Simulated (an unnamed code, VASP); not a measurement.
One calculation of Co5W, two programs

```
CELL_PARAMETERS angstrom
2.57406 0.00000 0.00000
0.00000 2.57406 0.00000
0.00000 0.00000 10.62723
ATOMIC_POSITIONS crystal
Co 0.50000 0.50000 0.18643
Co 0.00000 0.00000 0.34004
Co 0.50000 0.50000 0.50000
Co 0.00000 0.00000 0.65996
Co 0.50000 0.50000 0.81357
W 0.00000 0.00000 0.00000
```

Alike in both runs: functional PBE; k mesh 6 × 6 × 2; occupations gaussian, width 0.1 eV; collinear spin.

The unnamed code relaxed the structure, and its values are those at the end. VASP's run is a single point on that final structure, the one shown.

|  | VASP | unnamed code |
| --- | --- | --- |
| version | VASP 6.6.1 | unnamed code |
| potentials or method | VASP PAW PBE potentials, release 64 (Co, W_sv) | scalar-relativistic, plane waves, PAW |
| plane-wave cutoff (eV) | 600 | 420 |
| valence electrons in the cell | 59 | 99 |

```csv
,VASP,unnamed code,unnamed code less VASP
gap on the k mesh at the Fermi level (eV),none,none,-
pressure (GPa),-0.4,-0.1,+0.31
rms of the force components (eV/Å),0.007,0.006,-0.0008
net moment per atom (μB),1.18,1.18,+0.006
size of the moment on the site where the two differ most (μB),1.66,1.72,+0.055
```

Site moments also hang on the region over which each program counts them. A gap of «none» marks a metal or a gap that the smearing closes. VASP's potentials hold 59 valence electrons a cell and the unnamed code's 99, so a difference there can come from the potentials and not from the codes.

The k mesh is coarse, so the values compare programs but aren't converged. Spin-orbit coupling is off throughout.

Cost of the runs:

|  | unnamed code | VASP |
| --- | --- | --- |
| wall time | 170 s | not given |
| run on | 1 thread | 1 core |
| processor | AMD EPYC (Zen 3) | virtual AMD Turin |
| launch command | `dft run input.yaml --threads 1 --pin off --max-ram 2560MiB --backend cpu --events-out ev --progress --plain --runs-dir out` | `mpirun -np 1 vasp_std > vasp.out` |

Each time is that of a single run on a host shared with other jobs, which can slow it. The unnamed code's time covers its whole relaxation, of 5 steps. The unnamed code was a development build.
